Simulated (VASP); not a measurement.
# SiN (P-6m2) in VASP: single point with PBE

Aim: the single point of SiN with PBE.

Program: VASP 6.6.1. These are calculated values, not measurements. Logs are shortened: lines on timing, memory, paths and dates and some standing lists are left out, and cuts for length are marked.

## 1. The cell of the first run

It takes space group P-6m2 (No. 187, hexagonal). The conventional cell has a = 2.749 Å, b = 2.749 Å, c = 2.677 Å, α = 90.00°, β = 90.00°, γ = 120.00°. Within 2.7 Å of Si (site symmetry -6m2) lie 6 N at 2.08 Å and 2 Si at 2.68 Å. N (site symmetry -6m2) has 6 Si at 2.08 Å and 2 N at 2.68 Å within 2.7 Å.

## 2. Single point, PBE

INCAR reads:

```
SYSTEM = SiN
PREC = Accurate ; ENCUT = 600
EDIFF = 1E-6 ; ISMEAR = 0
SIGMA = 0.2 ; LREAL = .False.
LASPH = .True. ; NELM = 120
ALGO = Normal ; ISIF = 2
LWAVE = .False. ; LCHARG = .False.
GGA = PE ; NBANDS = 12
GGA_COMPAT = .False.
```

KPOINTS reads:

```
regular mesh
0
Gamma
  8 8 7
  0 0 0
```

POSCAR reads:

```
SiN
1.0
    2.7490192188      0.0000000027      0.0000000000
   -1.3745096117      2.3807204776      0.0000000000
    0.0000000000      0.0000000000      2.6773024165
Si N
1 1
Direct
    0.0000000000      0.0000000000      0.0000000000
    0.3333333333      0.6666666667      0.5000000000
```

Potentials or basis: VASP PAW PBE potentials, release 64 (Si, N).

The run is started by

```console
$ cat potpaw_PBE.64/Si/POTCAR potpaw_PBE.64/N/POTCAR > POTCAR
$ mpirun -np 1 vasp_std > vasp.out
```

OUTCAR:

```text
SYSTEM = SiN
   PREC = Accurate
   ENCUT = 600
   EDIFF = 1E-6
   ISMEAR = 0
   LREAL = .False.
   LASPH = .True.
   NELM = 120
   ISIF = 2
   GGA = PE

 ion  position               nearest neighbor table
   1  0.000  0.000  0.000-   2 2.08   2 2.08   2 2.08   2 2.08   2 2.08   2 2.08
   2  0.333  0.667  0.500-   1 2.08   1 2.08   1 2.08   1 2.08   1 2.08   1 2.08

  LATTYP: Found a hexagonal cell.
 ALAT       =     2.7490192188
 C/A-ratio  =     0.9739118585

  Lattice vectors:

 A1 = (   2.7490192188,   0.0000000027,   0.0000000000)
 A2 = (  -1.3745096117,   2.3807204776,   0.0000000000)
 A3 = (   0.0000000000,   0.0000000000,   2.6773024165)

Analysis of symmetry for initial positions (statically):
=====================================================================
 Subroutine PRICEL returns:
 Original cell was already a primitive cell.

 Routine SETGRP: Setting up the symmetry group for a
 hexagonal supercell.

 Subroutine GETGRP returns: Found 12 space group operations
 (whereof 12 operations were pure point group operations)
 out of a pool of 24 trial point group operations.

The static configuration has the point symmetry D_3h.

Analysis of symmetry for dynamics (positions and initial velocities):
=====================================================================
 Subroutine PRICEL returns:
 Original cell was already a primitive cell.

 Routine SETGRP: Setting up the symmetry group for a
 hexagonal supercell.

 Subroutine GETGRP returns: Found 12 space group operations
 (whereof 12 operations were pure point group operations)
 out of a pool of 24 trial point group operations.

The dynamic configuration has the point symmetry D_3h.

 Subroutine INISYM returns: Found 12 space group operations
 (whereof 12 operations are pure point group operations),
 and found     1 'primitive' translations

----------------------------------------------------------------------------------------

                                     Primitive cell

  volume of cell :      17.5220

  direct lattice vectors                    reciprocal lattice vectors
     2.749019219  0.000000003  0.000000000     0.363766100  0.210020456  0.000000000
    -1.374509612  2.380720478  0.000000000    -0.000000000  0.420040911  0.000000000
     0.000000000  0.000000000  2.677302416     0.000000000  0.000000000  0.373510289

  length of vectors
     2.749019219  2.749019219  2.677302416     0.420040911  0.420040911  0.373510289

  position of ions in fractional coordinates (direct lattice)
     0.000000000  0.000000000  0.000000000
     0.333333333  0.666666667  0.500000000

  ion indices of the primitive-cell ions
   primitive index   ion index
                 1           1
                 2           2

----------------------------------------------------------------------------------------

 KPOINTS: regular mesh

Automatic generation of k-mesh.
 Grid dimensions read from file:
 generate k-points for:    8    8    7

 Generating k-lattice:

  Cartesian coordinates                     Fractional coordinates (reciprocal lattice)
     0.045470762  0.026252557  0.000000000     0.125000000 -0.000000000  0.000000000
    -0.000000000  0.052505114  0.000000000    -0.000000000  0.125000000  0.000000000
     0.000000000  0.000000000  0.053358613     0.000000000  0.000000000  0.142857143

  Length of vectors
     0.052505114  0.052505114  0.053358613

  Shift w.r.t. Gamma in fractional coordinates (k-lattice)
     0.000000000  0.000000000  0.000000000

 Subroutine IBZKPT returns following result:
 ===========================================

 Found     40 irreducible k-points:

 Following reciprocal coordinates:
            Coordinates               Weight
  0.000000  0.000000  0.000000      1.000000
  0.125000 -0.000000  0.000000      6.000000
  0.250000 -0.000000  0.000000      6.000000
  0.375000  0.000000  0.000000      6.000000
  0.500000 -0.000000  0.000000      3.000000
  0.125000  0.125000  0.000000      6.000000
[... 16 lines left out ...]
  0.250000 -0.000000  0.285714     12.000000
  0.375000  0.000000  0.285714     12.000000
 [... further k-points ...]
   k-points           NKPTS =     40   k-points in BZ     NKDIM =     40   number of bands    NBANDS=     12
   number of dos      NEDOS =    301   number of ions     NIONS =      2
   total plane-waves  NPLWV =  13824
   dimension x,y,z NGX =    24 NGY =   24 NGZ =   24
   dimension x,y,z NGXF=    48 NGYF=   48 NGZF=   48
   ions per type =               1   1
   NGX,Y,Z   is equivalent  to a cutoff of  14.51, 14.51, 14.90 a.u.
   NGXF,Y,Z  is equivalent  to a cutoff of  29.03, 29.03, 29.81 a.u.
 SYSTEM =  SiN
   PREC   = accura    normal or accurate (medium, high low for compatibility)
   ISTART =      0    job   : 0-new  1-cont  2-samecut
   ICHARG =      2    charge: 1-file 2-atom 10-const
   ISPIN  =      1    spin polarized calculation?
   LNONCOLLINEAR =      F non collinear calculations
   LSORBIT =      F    spin-orbit coupling
   LASPH  =      T    aspherical Exc in radial PAW
   ENCUT  =  600.0 eV  44.10 Ry    6.64 a.u.   5.49  5.49  5.35*2*pi/ulx,y,z
   NELM   =    120;   NELMIN=  2; NELMDL= -5     # of ELM steps
   EDIFF  = 0.1E-05   stopping-criterion for ELM
   LREAL  =      F    real-space projection
   EDIFFG = 0.1E-04   stopping-criterion for IOM
   NSW    =      0    number of steps for IOM
   IBRION =     -1    ionic relax: 0-MD 1-quasi-New 2-CG
   NFREE  =      0    steps in history (QN), initial steepest desc. (CG)
   ISIF   =      2    stress and relaxation
   ISYM   =      2    0-nonsym 1-usesym 2-fastsym
   POTIM  = 0.5000    time-step for ionic-motion
   TEBEG  =    0.0;   TEEND  =   0.0 temperature during run
   PSTRESS=    0.0 pullay stress
   NELECT =       9.0000    total number of electrons
   NUPDOWN=      -1.0000    fix difference up-down
   EMIN   =  10.00;   EMAX   =-10.00  energy-range for DOS
   EFERMI =   0.00;   METHOD = LEGACY
   ISMEAR =     0;   SIGMA  =   0.20  broadening in eV -4-tet -1-fermi 0-gaus
   EFERMI_NEDOS =   21; number of points for ismear=-14 and -15
   IALGO  =     38    algorithm
   IMIX   =      4    mixing-type and parameters
     AMIX     =   0.40;   BMIX     =  1.00
     AMIX_MAG =   1.60;   BMIX_MAG =  1.00
  volume/ion in A,a.u.               =       8.76        59.12
  Fermi-wavevector in a.u.,A,eV,Ry     =   1.311076  2.477574 23.387323  1.718920
  Thomas-Fermi vector in A             =   2.441562
   LORBIT       =      0    0 simple, 1 ext, 2 COOP (PROOUT), +10 PAW based schemes
   GGA     = PE    functional components
   LHFCALC =     F    Hartree Fock is set to
   AEXX    =    0.0000 exact exchange contribution
   IVDW    =     0    specifies the selected vdW correction
   LEPSILON=     F    determine dielectric tensor
   LRPA    =     F    only Hartree local field effects (RPA)
 non-spin polarized calculation
 Gauss-broadening in eV      SIGMA  =   0.20
  energy-cutoff  :      600.00
  volume of cell :       17.52
 maximum number of plane-waves:       599
 NGX is ok and might be reduce to    24
   NGX = 11   NGY = 11   NGZ = 11

 number of electron       9.0000001 magnetization

 Free energy of the ion-electron system (eV)
  ---------------------------------------------------
  ext. energy  EPLUGINS =         0.00000000
  ---------------------------------------------------
  free energy    TOTEN  =       -12.84836105 eV

  energy without entropy =      -12.84436492  energy(sigma->0) =      -12.84636299

 E-fermi :  12.6835     XC(G=0): -12.5134

 val. band max:       12.4544929292   @ k =   0.2500  -0.0000   0.4286
 cond. band min:      12.8180793595   @ k =   0.5000  -0.0000   0.1429
 fundamental gap:      0.3635864303
 Fermi energy:        12.6834740770

 k-point     1 :       0.0000    0.0000    0.0000
  band No.  band energies     occupation
      1      -8.4287      2.00000
      2       7.4983      2.00000
      3       9.2426      2.00000
      4       9.2426      2.00000
      5      10.2374      2.00000
      6      17.6382      0.00000
      7      19.5590      0.00000
      8      19.5590      0.00000
      9      24.6084      0.00000
     10      26.5295      0.00000
     11      28.4063      0.00000
     12      28.4063      0.00000

 k-point     2 :       0.1250   -0.0000    0.0000
  band No.  band energies     occupation
      1      -8.1127      2.00000
      2       7.2391      2.00000
      3       7.7009      2.00000
      4       8.8836      2.00000
      5      11.2826      2.00000
      6      17.2143      0.00000
      7      19.8631      0.00000
      8      20.2123      0.00000
      9      23.8706      0.00000
     10      26.4480      0.00000
     11      28.6128      0.00000
     12      30.0730      0.00000

 k-point     3 :       0.2500   -0.0000    0.0000
  band No.  band energies     occupation
      1      -7.2063      2.00000
      2       4.2873      2.00000
      3       8.1510      2.00000
      4       8.2429      2.00000
      5      12.1212      1.99993
      6      16.1138      0.00000
      7      20.9612      0.00000
      8      21.4964      0.00000
      9      22.1703      0.00000
     10      25.9098      0.00000
     11      29.6737      0.00000
     12      30.7915      0.00000
[... 286 lines left out ...]
 k-point    23 :       0.2500   -0.0000    0.2857
  band No.  band energies     occupation
      1      -5.9777      2.00000
      2       2.6608      2.00000
      3       5.5870      2.00000
      4       8.9110      2.00000
      5      13.9628      0.00000
      6      16.0799      0.00000
      7      19.8770      0.00000
      8      20.1551      0.00000
      9      23.4315      0.00000
     10      26.6838      0.00000
     11      26.9360      0.00000
     12      30.6264      0.00000

 k-point    24 :       0.3750    0.0000    0.2857
  band No.  band energies     occupation
      1      -4.7819      2.00000
      2       2.7073      2.00000
      3       4.1751      2.00000
      4       8.3573      2.00000
      5      11.6885      2.00000
      6      15.0882      0.00000
      7      19.2359      0.00000
      8      20.4622      0.00000
      9      23.9449      0.00000
     10      26.5398      0.00000
     11      29.6828      0.00000
     12      32.5488      0.00000

 [... further k-points ...]
[... 5 lines left out ...]
  --------------------------------------------------------------------------------------
  -------------------------------------------------------------------------------------
  Total       -0.0346180     -0.0346180     -0.0638428     -0.0000000      0.0000000      0.0000000
  in kB       -3.1654002     -3.1654002     -5.8376599     -0.0000000      0.0000000      0.0000000
  external PRESSURE =      -4.0561534 kB  Pullay stress =       0.0000000 kB

 VOLUME and BASIS-vectors are now :
 -----------------------------------------------------------------------------
  energy-cutoff  :      600.00
  volume of cell :       17.52
      direct lattice vectors                 reciprocal lattice vectors
     2.749019219  0.000000003  0.000000000     0.363766100  0.210020456  0.000000000
    -1.374509612  2.380720478  0.000000000    -0.000000000  0.420040911  0.000000000
     0.000000000  0.000000000  2.677302416     0.000000000  0.000000000  0.373510289

 POSITION                                       TOTAL-FORCE (eV/Angst)
 -----------------------------------------------------------------------------------
      0.00000      0.00000      0.00000         0.000000      0.000000      0.000000
     -0.00000      1.58715      1.33865        -0.000000     -0.000000      0.000000
 -----------------------------------------------------------------------------------
    total drift:                                0.000000     -0.000000     -0.000000

  FREE ENERGIE OF THE ION-ELECTRON SYSTEM (eV)
  ---------------------------------------------------
  free  energy   TOTEN  =       -12.8483610532 eV

  energy  without entropy=      -12.8443649195  energy(sigma->0) =      -12.84636299
```

It took 15 s on 1 thread of AMD EPYC 7R13, shared host; peak memory 0.1 GiB.

What came out:

- Free energy: -12.8484 eV
- Pressure: -0.4 GPa

Stress tensor (GPa, compression positive):
```
-0.32  0.00  0.00
 0.00 -0.32  0.00
 0.00  0.00 -0.58
```
